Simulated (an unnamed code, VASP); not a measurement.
## F: VASP beside the unnamed code

```
F
1.0
     2.75000   -1.64000    0.00000
     2.75000    1.64000    0.00000
    -1.53472    0.00000    7.11639
F
4
Direct
  0.96800 0.60200 0.09970
  0.39800 0.03200 0.40030
  0.03200 0.39800 0.90030
  0.60200 0.96800 0.59970
```

Alike in both runs: task single point; functional r2SCAN; k mesh 10 × 10 × 4; occupations gaussian, width 0.02 eV; no spin polarisation.

```csv
,VASP,unnamed code
version,VASP 6.6.1,unnamed code
potentials or method,"VASP PAW PBE potentials, release 64 (F)","scalar-relativistic, plane waves, PAW"
plane-wave cutoff (eV),520,500
valence electrons in the cell,28,28
```

The unnamed code gave:

```
gap on the k mesh at the Fermi level (eV)                     : 2.80
least direct gap on the mesh (eV)                             : 2.80
pressure (GPa)                                                : -6.7
traceless stress, the component that is largest in VASP (GPa) : -10.86
rms of the force components (eV/Å)                            : 1.449
```

Q: Which values does VASP return?

A: gap on the k mesh at the Fermi level (eV): 2.73; least direct gap on the mesh (eV): 2.73; pressure (GPa): -6.5; traceless stress, the component that is largest in VASP (GPa): -9.42; rms of the force components (eV/Å): 1.254.

VASP's potentials were made for PBE, not for r2SCAN. Atom by atom the forces differ by 0.195 eV/Å (rms over components).
